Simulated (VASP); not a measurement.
# Ni2Pt3 (P6_3/mmc) in VASP: single point with PBE

Aim: the single point of Ni2Pt3 with PBE.

All numbers are computed with VASP 6.6.1; they aren't measurements. Logs are shortened: lines on timing, memory, paths and dates and some standing lists are left out, and cuts for length are marked.

### Step 1. The cell of the first run

Symmetry: P6_3/mmc, No. 194, hexagonal system. The conventional cell has a = 2.668 Å, b = 2.668 Å, c = 22.193 Å, α = 90.00°, β = 90.00°, γ = 120.00°. Ni (site symmetry 3m) has 9 Ni at 2.67 to 2.70 Å and 3 Pt at 2.70 Å within 3.5 Å. Within 3.5 Å of Pt (site symmetry -6m2) lie 12 Pt at 2.67 to 2.70 Å. Pt (site symmetry 3m) has 9 Pt at 2.67 to 2.70 Å and 3 Ni at 2.70 Å within 3.5 Å.

### Step 2. Single point, PBE, collinear spin, ferromagnetic start

File INCAR:

```
ALGO = Normal
EDIFF = 1E-7
ENCUT = 520
GGA = PE
ISIF = 2
ISMEAR = 0
ISPIN = 2
LASPH = True
LCHARG = False
LMAXMIX = 4
LORBIT = 11
LREAL = False
LWAVE = False
MAGMOM = 2 2 2 2 0 0 0 0 0 0
NBANDS = 65
NELM = 150
PREC = Accurate
SIGMA = 0.1
```

File KPOINTS:

```
k-points
0
Gamma
  6 6 1
```

File POSCAR:

```
Ni2Pt3
1.0
    2.6678931500      0.0000000000      0.0000000000
   -1.3339465700      2.3104632400      0.0000000000
    0.0000000000      0.0000000000     22.1930445900
Ni Pt
4 6
Direct
    0.3333333300      0.6666666700      0.0500000000
    0.3333333300      0.6666666700      0.4500000000
    0.6666666700      0.3333333300      0.5500000000
    0.6666666700      0.3333333300      0.9500000000
    0.3333333300      0.6666666700      0.2500000000
    0.3333333300      0.6666666700      0.6500000000
    0.3333333300      0.6666666700      0.8500000000
    0.6666666700      0.3333333300      0.1500000000
    0.6666666700      0.3333333300      0.3500000000
    0.6666666700      0.3333333300      0.7500000000
```

Potentials or basis: VASP PAW PBE potentials, release 64 (Ni, Pt).

Started as:

```
> cat potpaw_PBE.64/Ni/POTCAR potpaw_PBE.64/Pt/POTCAR > POTCAR
> mpirun -np 1 vasp_std > vasp.out
```

OUTCAR:

```text
EDIFF = 1E-7
   ENCUT = 520
   GGA = PE
   ISIF = 2
   ISMEAR = 0
   ISPIN = 2
   LASPH = True
   LORBIT = 11
   LREAL = False
   NELM = 150
   PREC = Accurate

 ion  position               nearest neighbor table
   1  0.333  0.667  0.050-   4 2.70   8 2.70   4 2.70   8 2.70   4 2.70   8 2.70
   2  0.333  0.667  0.450-   3 2.70   9 2.70   3 2.70   9 2.70   3 2.70   9 2.70
   3  0.667  0.333  0.550-   2 2.70   6 2.70   2 2.70   6 2.70   2 2.70   6 2.70
   4  0.667  0.333  0.950-   1 2.70   7 2.70   1 2.70   7 2.70   1 2.70   7 2.70
   5  0.333  0.667  0.250-   8 2.70   9 2.70   8 2.70   9 2.70   8 2.70   9 2.70
   6  0.333  0.667  0.650-   3 2.70  10 2.70   3 2.70  10 2.70   3 2.70  10 2.70
   7  0.333  0.667  0.850-   4 2.70  10 2.70   4 2.70  10 2.70   4 2.70  10 2.70
   8  0.667  0.333  0.150-   1 2.70   5 2.70   1 2.70   5 2.70   1 2.70   5 2.70
   9  0.667  0.333  0.350-   2 2.70   5 2.70   2 2.70   5 2.70   2 2.70   5 2.70
  10  0.667  0.333  0.750-   6 2.70   7 2.70   6 2.70   7 2.70   6 2.70   7 2.70

  LATTYP: Found a hexagonal cell.
 ALAT       =     2.6678931500
 C/A-ratio  =     8.3185657529

  Lattice vectors:

 A1 = (   2.6678931500,   0.0000000000,   0.0000000000)
 A2 = (  -1.3339465700,   2.3104632400,   0.0000000000)
 A3 = (   0.0000000000,   0.0000000000,  22.1930445900)

Analysis of symmetry for initial positions (statically):
=====================================================================
 Subroutine PRICEL returns:
 Original cell was already a primitive cell.

 Routine SETGRP: Setting up the symmetry group for a
 hexagonal supercell.

 Subroutine GETGRP returns: Found 24 space group operations
 (whereof 12 operations were pure point group operations)
 out of a pool of 24 trial point group operations.

The static configuration has the point symmetry D_3d.
 The point group associated with its full space group is D_6h.

Analysis of symmetry for dynamics (positions and initial velocities):
=====================================================================
 Subroutine PRICEL returns:
 Original cell was already a primitive cell.

 Routine SETGRP: Setting up the symmetry group for a
 hexagonal supercell.

 Subroutine GETGRP returns: Found 24 space group operations
 (whereof 12 operations were pure point group operations)
 out of a pool of 24 trial point group operations.

The dynamic configuration has the point symmetry D_3d.
 The point group associated with its full space group is D_6h.

Analysis of structural, dynamic, and magnetic symmetry:
=====================================================================
 Subroutine PRICEL returns:
 Original cell was already a primitive cell.

 Routine SETGRP: Setting up the symmetry group for a
 hexagonal supercell.

 Subroutine GETGRP returns: Found 24 space group operations
 (whereof 12 operations were pure point group operations)
 out of a pool of 24 trial point group operations.

The overall configuration has the point symmetry D_3d.
 The point group associated with its full space group is D_6h.

 Subroutine INISYM returns: Found 24 space group operations
 (whereof 12 operations are pure point group operations),
 and found     1 'primitive' translations

----------------------------------------------------------------------------------------

                                     Primitive cell

  volume of cell :     136.7995

  direct lattice vectors                    reciprocal lattice vectors
     2.667893150  0.000000000  0.000000000     0.374827605  0.216406818  0.000000000
    -1.333946570  2.310463240  0.000000000     0.000000000  0.432813638  0.000000000
     0.000000000  0.000000000 22.193044590     0.000000000  0.000000000  0.045059162

  length of vectors
     2.667893150  2.667893145 22.193044590     0.432813637  0.432813638  0.045059162

  position of ions in fractional coordinates (direct lattice)
     0.333333330  0.666666670  0.050000000
     0.333333330  0.666666670  0.450000000
     0.666666670  0.333333330  0.550000000
     0.666666670  0.333333330  0.950000000
     0.333333330  0.666666670  0.250000000
     0.333333330  0.666666670  0.650000000
     0.333333330  0.666666670  0.850000000
     0.666666670  0.333333330  0.150000000
     0.666666670  0.333333330  0.350000000
     0.666666670  0.333333330  0.750000000

  ion indices of the primitive-cell ions
   primitive index   ion index
                 1           1
                 2           2
                 3           3
                 4           4
                 5           5
                 6           6
                 7           7
                 8           8
                 9           9
                10          10

----------------------------------------------------------------------------------------

 KPOINTS: k-points

Automatic generation of k-mesh.
 Grid dimensions read from file:
 generate k-points for:    6    6    1

 Generating k-lattice:

  Cartesian coordinates                     Fractional coordinates (reciprocal lattice)
     0.062471268  0.036067803  0.000000000     0.166666667  0.000000000  0.000000000
     0.000000000  0.072135606  0.000000000     0.000000000  0.166666667  0.000000000
     0.000000000  0.000000000  0.045059162     0.000000000  0.000000000  1.000000000

  Length of vectors
     0.072135606  0.072135606  0.045059162

  Shift w.r.t. Gamma in fractional coordinates (k-lattice)
     0.000000000  0.000000000  0.000000000

 Subroutine IBZKPT returns following result:
 ===========================================

 Found      7 irreducible k-points:

 Following reciprocal coordinates:
            Coordinates               Weight
  0.000000  0.000000  0.000000      1.000000
  0.166667  0.000000  0.000000      6.000000
  0.333333  0.000000  0.000000      6.000000
  0.500000 -0.000000  0.000000      3.000000
  0.166667  0.166667  0.000000      6.000000
  0.333333  0.166667  0.000000     12.000000
  0.333333  0.333333  0.000000      2.000000
   k-points           NKPTS =      7   k-points in BZ     NKDIM =      7   number of bands    NBANDS=     65
   number of dos      NEDOS =    301   number of ions     NIONS =     10
   total plane-waves  NPLWV =  67200
   dimension x,y,z NGX =    20 NGY =   20 NGZ =  168
   dimension x,y,z NGXF=    40 NGYF=   40 NGZF=  336
   ions per type =               4   6
   NGX,Y,Z   is equivalent  to a cutoff of  12.46, 12.46, 12.58 a.u.
   NGXF,Y,Z  is equivalent  to a cutoff of  24.93, 24.93, 25.17 a.u.
 SYSTEM =  unknown system
   PREC   = accura    normal or accurate (medium, high low for compatibility)
   ISTART =      0    job   : 0-new  1-cont  2-samecut
   ICHARG =      2    charge: 1-file 2-atom 10-const
   ISPIN  =      2    spin polarized calculation?
   LNONCOLLINEAR =      F non collinear calculations
   LSORBIT =      F    spin-orbit coupling
   LASPH  =      T    aspherical Exc in radial PAW
   ENCUT  =  520.0 eV  38.22 Ry    6.18 a.u.   4.96  4.96 41.26*2*pi/ulx,y,z
   NELM   =    150;   NELMIN=  2; NELMDL= -5     # of ELM steps
   EDIFF  = 0.1E-06   stopping-criterion for ELM
   LREAL  =      F    real-space projection
   EDIFFG = 0.1E-05   stopping-criterion for IOM
   NSW    =      0    number of steps for IOM
   IBRION =     -1    ionic relax: 0-MD 1-quasi-New 2-CG
   NFREE  =      0    steps in history (QN), initial steepest desc. (CG)
   ISIF   =      2    stress and relaxation
   ISYM   =      2    0-nonsym 1-usesym 2-fastsym
   POTIM  = 0.5000    time-step for ionic-motion
   TEBEG  =    0.0;   TEEND  =   0.0 temperature during run
   PSTRESS=    0.0 pullay stress
   NELECT =     100.0000    total number of electrons
   NUPDOWN=      -1.0000    fix difference up-down
   EMIN   =  10.00;   EMAX   =-10.00  energy-range for DOS
   EFERMI =   0.00;   METHOD = LEGACY
   ISMEAR =     0;   SIGMA  =   0.10  broadening in eV -4-tet -1-fermi 0-gaus
   EFERMI_NEDOS =   21; number of points for ismear=-14 and -15
   IALGO  =     38    algorithm
   IMIX   =      4    mixing-type and parameters
     AMIX     =   0.40;   BMIX     =  1.00
     AMIX_MAG =   1.60;   BMIX_MAG =  1.00
  volume/ion in A,a.u.               =      13.68        92.32
  Fermi-wavevector in a.u.,A,eV,Ry     =   1.474733  2.786841 29.590456  2.174837
  Thomas-Fermi vector in A             =   2.589468
   LORBIT       =     11    0 simple, 1 ext, 2 COOP (PROOUT), +10 PAW based schemes
   GGA     = PE    functional components
   LHFCALC =     F    Hartree Fock is set to
   AEXX    =    0.0000 exact exchange contribution
   IVDW    =     0    specifies the selected vdW correction
   LEPSILON=     F    determine dielectric tensor
   LRPA    =     F    only Hartree local field effects (RPA)
 spin polarized calculation
 Gauss-broadening in eV      SIGMA  =   0.10
  energy-cutoff  :      520.00
  volume of cell :      136.80
 maximum number of plane-waves:      3741
 NGX is ok and might be reduce to    20

 number of electron     100.0000007 magnetization       3.9816327

 Free energy of the ion-electron system (eV)
  ---------------------------------------------------
  ext. energy  EPLUGINS =         0.00000000
  ---------------------------------------------------
  free energy    TOTEN  =       -57.02916973 eV

  energy without entropy =      -56.95158228  energy(sigma->0) =      -56.99037600

 E-fermi :  10.4590     XC(G=0): -13.2469

 val. band max:       10.4407027110   @ k =   0.0000   0.0000   0.0000
 cond. band min:      10.4627372614   @ k =   0.0000   0.0000   0.0000
 fundamental gap:      0.0220345504
 Fermi energy:        10.4589968929

 spin component 1

 k-point     1 :       0.0000    0.0000    0.0000
  band No.  band energies     occupation
      1      -0.1741      1.00000
      2      -0.1487      1.00000
      3       1.2585      1.00000
      4       1.3791      1.00000
      5       2.0441      1.00000
      6       2.1002      1.00000
[... 444 lines left out ...]
     61      16.5552      0.00000
     62      16.7326      0.00000
 Fermi energy:        10.4589968929

 spin component 2

 k-point     1 :       0.0000    0.0000    0.0000
  band No.  band energies     occupation
      1      -0.1611      1.00000
      2      -0.1353      1.00000
      3       1.2701      1.00000
      4       1.3945      1.00000
      5       2.0634      1.00000
      6       2.1235      1.00000
[... 444 lines left out ...]
     61      16.6664      0.00000
     62      16.8563      0.00000
 [bands above 62 left out]

------------------------ aborting loop because EDIFF is reached ----------------------------------------

  FORCE on cell =-STRESS in cart. coord.  units (eV):
  Direction    XX          YY          ZZ          XY          YZ          ZX
  --------------------------------------------------------------------------------------
  -------------------------------------------------------------------------------------
  Total       11.9519157     11.9519157     11.6636650      0.0000000      0.0000000     -0.0000000
  in kB      139.9792695    139.9792692    136.6033155      0.0000003      0.0000000     -0.0000000
  external PRESSURE =     138.8539514 kB  Pullay stress =       0.0000000 kB

 VOLUME and BASIS-vectors are now :
 -----------------------------------------------------------------------------
  energy-cutoff  :      520.00
  volume of cell :      136.80
      direct lattice vectors                 reciprocal lattice vectors
     2.667893150  0.000000000  0.000000000     0.374827605  0.216406818  0.000000000
    -1.333946570  2.310463240  0.000000000     0.000000000  0.432813638  0.000000000
     0.000000000  0.000000000 22.193044590     0.000000000  0.000000000  0.045059162

 POSITION                                       TOTAL-FORCE (eV/Angst)
 -----------------------------------------------------------------------------------
     -0.00000      1.54031      1.10965         0.000000     -0.000000     -0.632077
     -0.00000      1.54031      9.98687         0.000000      0.000000      0.632077
      1.33395      0.77015     12.20617        -0.000000     -0.000000     -0.632077
      1.33395      0.77015     21.08339        -0.000000      0.000000      0.632077
     -0.00000      1.54031      5.54826         0.000000     -0.000000      0.000000
     -0.00000      1.54031     14.42548        -0.000000      0.000000     -2.439328
     -0.00000      1.54031     18.86409        -0.000000      0.000000      2.439328
      1.33395      0.77015      3.32896        -0.000000      0.000000     -2.439328
      1.33395      0.77015      7.76757         0.000000      0.000000      2.439328
      1.33395      0.77015     16.64478        -0.000000      0.000000      0.000000
 -----------------------------------------------------------------------------------
    total drift:                               -0.000007      0.000004     -0.000003

  FREE ENERGIE OF THE ION-ELECTRON SYSTEM (eV)
  ---------------------------------------------------
  free  energy   TOTEN  =       -57.0291697315 eV

  energy  without entropy=      -56.9515822750  energy(sigma->0) =      -56.99037600

 total charge

# of ion       s       p       d       tot
------------------------------------------
    1        0.411   0.361   8.268   9.040
    2        0.411   0.361   8.268   9.040
    3        0.411   0.361   8.268   9.040
    4        0.411   0.361   8.268   9.040
    5        0.699   0.740   8.144   9.583
    6        0.699   0.699   8.102   9.499
    7        0.699   0.699   8.102   9.499
    8        0.699   0.699   8.102   9.499
    9        0.699   0.699   8.102   9.499
   10        0.699   0.740   8.144   9.583
--------------------------------------------------
tot          5.838   5.719  81.767  93.325

 magnetization (x)

# of ion       s       p       d       tot
------------------------------------------
    1       -0.003  -0.016   0.805   0.785
    2       -0.003  -0.016   0.805   0.785
    3       -0.003  -0.016   0.805   0.785
    4       -0.003  -0.016   0.805   0.785
    5       -0.002  -0.006   0.121   0.112
    6       -0.001  -0.009   0.188   0.177
    7       -0.001  -0.009   0.188   0.177
    8       -0.001  -0.009   0.188   0.177
    9       -0.001  -0.009   0.188   0.177
   10       -0.002  -0.006   0.121   0.112
--------------------------------------------------
tot         -0.022  -0.114   4.211   4.075
```

Wall time 6.5 min (1 thread of Intel Xeon Platinum 8259CL at 2.50GHz (Skylake/Cascade Lake), shared host); peak memory 0.34 GiB.

Results:

```
Free energy                                           : -57.0292 eV
Pressure                                              : 13.9 GPa
Largest force                                         : 2.439 eV/Å
Band gap on the k mesh                                : zero (filled and empty bands overlap)
Net moment                                            : 3.98 μB per cell
Site moments                                          : Ni +0.79; Pt +0.11, +0.18 (each value once) μB
Valence electrons inside the program's atomic spheres : Ni 9.04; Pt 9.58, 9.50 (each value once)
```

Forces on the atoms (eV/Å):
```
Ni   0.000  0.000 -0.632
Ni   0.000  0.000  0.632
Ni   0.000  0.000 -0.632
Ni   0.000  0.000  0.632
Pt   0.000  0.000  0.000
Pt   0.000  0.000 -2.439
Pt   0.000  0.000  2.439
Pt   0.000  0.000 -2.439
Pt   0.000  0.000  2.439
Pt   0.000  0.000  0.000
```

Levels at points of the mesh, in eV from the Fermi level:
Spin up:
```
           k point  band 51  band 52  band 53  band 54  band 55  band 56  band 57  band 58  band 59  band 60
(0.00, 0.00, 0.00)    -0.97    -0.77    -0.77    -0.73    -0.73    -0.54    -0.39    -0.39    -0.38    -0.38
(0.50, 0.00, 0.00)     0.72     0.75     0.75     1.34     1.94     2.27     2.51     2.76     3.65     3.76
```
Spin down:
| k point | band 49 | band 50 | band 51 | band 52 | band 53 | band 54 |
| --- | --- | --- | --- | --- | --- | --- |
| (0.00, 0.00, 0.00) | -0.54 | -0.54 | -0.32 | -0.32 | -0.17 | -0.17 |
| (0.50, 0.00, 0.00) | 0.67 | 0.68 | 0.77 | 0.84 | 1.09 | 1.61 |

Caveat: the k points lie up to 0.45 Å⁻¹ apart, too coarse for converged energies and pressures of a metal; spin-orbit coupling is left out, which moves the levels of the heavy elements; forces of over 1 eV/Å act on the atoms, so gaps and moduli don't describe the material at rest.

The gap in the log of VASP goes by the Fermi energy; the results here count the filled bands.